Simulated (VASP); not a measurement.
# MoH3 (P1) in VASP: notebook, part 2 of 2

VASP 6.6.1. Earlier steps stand in the parts before.

### 3 Relaxation of cell and atoms, PBE

This run uses another cell than the first one, of 6.68 Å³/atom.

Contents of INCAR:

```
SYSTEM = MoH3
  PREC = Accurate
  ENCUT = 600
  EDIFF = 1E-6
  ISMEAR = 0
  SIGMA = 0.2
  LREAL = .FALSE.
  LASPH = .TRUE.
  NELM = 60
  ALGO = Normal
  ISIF = 3
  LWAVE = .FALSE.
  LCHARG = .FALSE.
  GGA = PE
  IBRION = 2
  NSW = 80
  EDIFFG = -0.025
```

Contents of KPOINTS:

```
regular mesh
0
G
  8 6 6
  0 0 0
```

Contents of POSCAR:

```
MoH3
1.0
    0.0237806610     -0.0413812062      2.9307805734
    4.5842117390     -0.0501017128      0.0369258578
   -2.3354952255      4.0036215442     -0.0741097613
H Mo
6 2
Direct
    0.7068020109      0.9849542979      0.6868461485
    0.7302634029      0.7094044777      0.1144120067
    0.7537680911      0.3452206647      0.2492078023
    0.2613263937      0.1320180824      0.3707380843
    0.2226864552      0.2220867380      0.8803718895
    0.2158823695      0.5879764515      0.7020788015
    0.7983410939      0.3440933992      0.6731364256
    0.3109301829      0.6742458886      0.3232088415
```

Potentials or basis: VASP PAW PBE potentials, release 64 (H, Mo_sv).

The run is started by

```bash
> cat potpaw_PBE.64/H/POTCAR potpaw_PBE.64/Mo_sv/POTCAR > POTCAR
> mpirun -np 1 vasp_std > vasp.out
```

OUTCAR:

```text
SYSTEM = MoH3
   PREC = Accurate
   ENCUT = 600
   EDIFF = 1E-6
   ISMEAR = 0
   LREAL = .FALSE.
   LASPH = .TRUE.
   NELM = 60
   ISIF = 3
   GGA = PE
   IBRION = 2
   NSW = 80
   EDIFFG = -0.025

 ion  position               nearest neighbor table
   1  0.707  0.985  0.687-   7 1.71   8 1.92
   2  0.730  0.709  0.114-   8 1.65   7 1.88   8 1.98
   3  0.754  0.345  0.249-   8 1.87   7 1.97   8 2.14
   4  0.261  0.132  0.371-   7 1.85   7 1.97   8 2.00
   5  0.223  0.222  0.880-   7 1.80   8 2.05   7 2.18
   6  0.216  0.588  0.702-   7 1.63   7 2.00   8 2.02
   7  0.798  0.344  0.673-   6 1.63   1 1.71   5 1.80   4 1.85   2 1.88   3 1.97   4 1.97   6 2.00
                             5 2.18   8 2.95   8 2.99   8 3.00   8 3.04   8 3.04   8 3.15
   8  0.311  0.674  0.323-   2 1.65   3 1.87   1 1.92   2 1.98   4 2.00   6 2.02   5 2.05   3 2.14
                             7 2.95   7 2.99   7 3.00   7 3.04   7 3.04   7 3.15

  LATTYP: Found a triclinic cell.
 ALAT       =     7.9583927835
 B/A-ratio  =     0.5715291328
 C/A-ratio  =     1.0632666949
 COS(alpha) =     0.0065224988
 COS(beta)  =     0.4783175150
 COS(gamma) =     0.8637877015

  Lattice vectors:

 A1 = (   0.0867787120,  -7.9571413756,   0.1112936648)
 A2 = (  -2.2487165135,  -3.9535198314,   0.0371839035)
 A3 = (   6.8959263035,  -4.0123420508,  -2.8197449543)

Analysis of symmetry for initial positions (statically):
[... 308 lines left out ...]
  energy  without entropy=      -40.5698528454  energy(sigma->0) =      -40.59888684

[... ionic steps 4 to 15 ...]

--------------------------------------- Ionic step       16  -------------------------------------------

 number of electron      34.0000001 magnetization

------------------------ aborting loop because EDIFF is reached ----------------------------------------
[... 79 lines left out ...]
--------------------------------------- Ionic step       18  -------------------------------------------

 number of electron      34.0000002 magnetization

 Free energy of the ion-electron system (eV)
  ---------------------------------------------------
  ext. energy  EPLUGINS =         0.00000000
  ---------------------------------------------------
  free energy    TOTEN  =       -41.02861878 eV

  energy without entropy =      -40.98102955  energy(sigma->0) =      -41.00482416

 E-fermi :   7.7939     XC(G=0): -11.6586

 val. band max:        7.7470246257   @ k =   0.1250   0.5000   0.3333
 cond. band min:       7.8225557289   @ k =   0.0000  -0.1667   0.3333
 fundamental gap:      0.0755311032
 Fermi energy:         7.7938836611

 k-point     1 :       0.0000    0.0000    0.0000
  band No.  band energies     occupation
      1     -53.5391      2.00000
      2     -53.4357      2.00000
      3     -27.8341      2.00000
      4     -27.8309      2.00000
      5     -27.4612      2.00000
      6     -27.4586      2.00000
[... 589 lines left out ...]
     21      11.0873      0.00000
     22      12.4534      0.00000

 [... further k-points ...]

------------------------ aborting loop because EDIFF is reached ----------------------------------------

  FORCE on cell =-STRESS in cart. coord.  units (eV):
  Direction    XX          YY          ZZ          XY          YZ          ZX
  --------------------------------------------------------------------------------------
  -------------------------------------------------------------------------------------
  Total       -0.0294322      0.0100038     -0.0360198     -0.0034805      0.0264053     -0.0171593
  in kB       -0.8708669      0.2960015     -1.0657864     -0.1029847      0.7813039     -0.5077257
  external PRESSURE =      -0.5468839 kB  Pullay stress =       0.0000000 kB
[... 23 lines left out ...]
  FREE ENERGIE OF THE ION-ELECTRON SYSTEM (eV)
  ---------------------------------------------------
  free  energy   TOTEN  =       -41.0286187762 eV

  energy  without entropy=      -40.9810295527  energy(sigma->0) =      -41.00482416

 reached required accuracy - stopping structural energy minimisation
```

OSZICAR:

```text
N       E                     dE             d eps       ncg     rms          rms(c)
DAV:   1     0.357229249463E+03    0.35723E+03   -0.22531E+04  6544   0.172E+03
DAV:   2    -0.307015877442E+02   -0.38793E+03   -0.37912E+03  7376   0.472E+02
DAV:   3    -0.427587042636E+02   -0.12057E+02   -0.11762E+02  8478   0.814E+01
[... 170 lines left out ...]
DAV:   2    -0.410287617916E+02    0.12971E-02   -0.47194E-03  7766   0.588E-01    0.815E-02
DAV:   3    -0.410287248285E+02    0.36963E-04   -0.11295E-03  8112   0.290E-01    0.868E-02
DAV:   4    -0.410286300673E+02    0.94761E-04   -0.55280E-04  7764   0.209E-01    0.415E-02
DAV:   5    -0.410286195755E+02    0.10492E-04   -0.56334E-05  7604   0.582E-02    0.863E-03
DAV:   6    -0.410286187762E+02    0.79932E-06   -0.53858E-06  6416   0.186E-02
  18 F= -.41028619E+02 E0= -.41004824E+02  d E =-.293416E-03
```

Run time: 46 min. Hardware: 1 thread of Oxide Virtual Turin-like, shared host; peak memory 0.3 GiB.

What came out:

* Free energy: -41.0286 eV
* Relaxed volume: 6.77 Å³/atom
* Relaxed cell: a = 2.959 Å, b = 4.601 Å, c = 4.594 Å, α = 120.03°, β = 90.07°, γ = 89.96°
* Space group after relaxing (to 0.1 Å): P6_3/m (No. 176)
* Energy gained by relaxing: 130.4 meV/atom
* Ionic steps: 18
* Pressure after relaxing: -0.1 GPa
* Largest force after relaxing: 0.019 eV/Å
* Band gap on the k mesh: zero (bands 17 and 18 overlap by 1.83 eV)

Forces in eV/Å, atoms in the order of the input:
```
H    0.005 -0.006 -0.003
H    0.002 -0.001 -0.003
H   -0.003  0.010  0.005
H   -0.010  0.013 -0.009
H   -0.003 -0.004  0.006
H    0.002 -0.002  0.006
Mo   0.003  0.001  0.000
Mo   0.004 -0.011 -0.002
```

The path:
```tsv
step	energy change (eV)	largest force (eV/Å)	pressure (GPa)	volume (Å³)
1	0.0000	2.6867	8.64	53.43
2	-0.6424	0.8414	-6.86	56.25
3	-0.6424	0.8474	-6.77	56.21
4	-0.8059	0.6560	-1.21	54.22
5	-0.8588	0.4826	5.36	52.35
6	-0.9666	0.3288	2.93	52.81
7	-0.9910	0.4209	1.49	53.15
8	-1.0146	0.2643	-0.80	53.84
9	-1.0154	0.2502	-1.30	54.01
10	-1.0294	0.1591	0.10	53.74
11	-1.0316	0.1463	0.97	53.59
12	-1.0389	0.0859	0.02	53.95
13	-1.0394	0.0953	-0.31	54.07
14	-1.0417	0.0652	0.09	54.02
15	-1.0417	0.0783	0.12	54.01
16	-1.0427	0.0278	0.11	54.06
17	-1.0428	0.0283	0.09	54.08
18	-1.0431	0.0186	-0.05	54.15
```

Final structure:
```
H Mo
1.0
     0.00116   -0.00057    2.95899
     4.60093    0.00151    0.00149
    -2.30023    3.97659   -0.00399
H Mo
6 2
Cartesian
  2.7205 2.5271 2.2194
  3.1256 0.3661 2.2205
  1.0559 1.0886 2.2177
  -0.4177 1.4491 0.7404
  -0.8237 3.6128 0.7353
  1.2455 2.8878 0.7361
  0.0000 2.6493 2.2168
  2.3015 1.3292 0.7399
```

Levels at points of the mesh, in eV from the Fermi level:
```tsv
k point	band 15	band 16	band 17	band 18	band 19	band 20
(0.00, 0.00, 0.00)	-2.00	-0.63	-0.61	1.35	1.36	1.79
(0.50, 0.00, 0.00)	0.83	0.83	0.85	0.86	3.11	3.11
(0.00, 0.50, 0.00)	-2.31	-1.00	-0.92	-0.48	0.87	1.19
(0.50, 0.50, 0.00)	-1.31	-1.31	-0.65	-0.65	2.01	2.01
(0.00, 0.00, 0.50)	-2.30	-1.03	-0.93	-0.48	0.87	1.18
(0.50, 0.00, 0.50)	-1.30	-1.30	-0.64	-0.64	2.02	2.02
(0.00, 0.50, 0.50)	-2.31	-1.00	-0.92	-0.48	0.87	1.19
(0.50, 0.50, 0.50)	-1.31	-1.30	-0.65	-0.65	2.02	2.02
```

The gap in the log of VASP goes by the Fermi energy; the results here count the filled bands.